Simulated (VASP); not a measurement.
Ga2S:

```
Ga S
1.0
     3.18520   -1.85070    0.00000
     3.18520    1.85070    0.00000
    -0.00947    0.00000    4.56794
Ga S
2 1
Direct
  0.31867 0.31867 0.28912
  0.68133 0.68133 0.71088
  0.00000 0.00000 0.00000
```

The cell was generated, and may not be a known phase.

- Program: VASP 6.6.1
- Task: relaxation of cell and atoms
- Functional: PBE
- Potentials or basis: VASP PAW PBE potentials, release 64 (Ga_d, S)
- Cutoff: 600 eV
- k mesh: 4 × 4 × 3
- Occupations: gaussian, width 0.15 eV
- Spin: no spin polarisation

At the start: pressure 8.7 GPa; volume 17.95 Å³/atom.

How do energy, volume and symmetry change on relaxing?

Over 7 steps the energy falls by 86.4 meV/atom and the volume is 20.22 Å³/atom (+12.7 %); space group C2/m (No. 12, to 0.1 Å) before and after.

Step by step:
| step | energy change (eV) | largest force (eV/Å) | pressure (GPa) | volume (Å³) |
| --- | --- | --- | --- | --- |
| 1 | 0.0000 | 0.9453 | 8.67 | 53.85 |
| 2 | -0.2303 | 0.2955 | -0.53 | 61.77 |
| 3 | -0.2305 | 0.3105 | -0.33 | 61.51 |
| 4 | -0.2416 | 0.2567 | -0.23 | 61.31 |
| 5 | -0.2568 | 0.1135 | -0.37 | 60.88 |
| 6 | -0.2403 | 0.3565 | -0.23 | 60.00 |
| 7 | -0.2592 | 0.0656 | -0.36 | 60.67 |

Final structure:
```cif
data_structure
_symmetry_space_group_name_H-M 'P 1'
_symmetry_Int_Tables_number 1
_cell_length_a 3.8232
_cell_length_b 3.8232
_cell_length_c 4.7714
_cell_angle_alpha 89.627
_cell_angle_beta 89.627
_cell_angle_gamma 60.453
_cell_volume 60.67
loop_
_atom_site_label
_atom_site_type_symbol
_atom_site_fract_x
_atom_site_fract_y
_atom_site_fract_z
_atom_site_occupancy
Ga1 Ga 0.32356 0.32356 0.31122 1
Ga2 Ga 0.67644 0.67644 0.68878 1
S1 S 0.00000 0.00000 0.00000 1
```

Caveat: the k points lie up to 0.47 Å⁻¹ apart in the final cell, too coarse for converged energies and pressures of a metal; the relaxation stopped at a loose force limit of 0.08 eV/Å, so its end isn't a converged minimum.

The PBE cell relaxation behind this (3 atoms in its input) took 1.8 min of wall time on one MPI rank of Intel Xeon Platinum 8259CL (Skylake/Cascade Lake). The command was `mpirun -np 1 vasp_std > vasp.out`. The host was shared, so the time is rough.
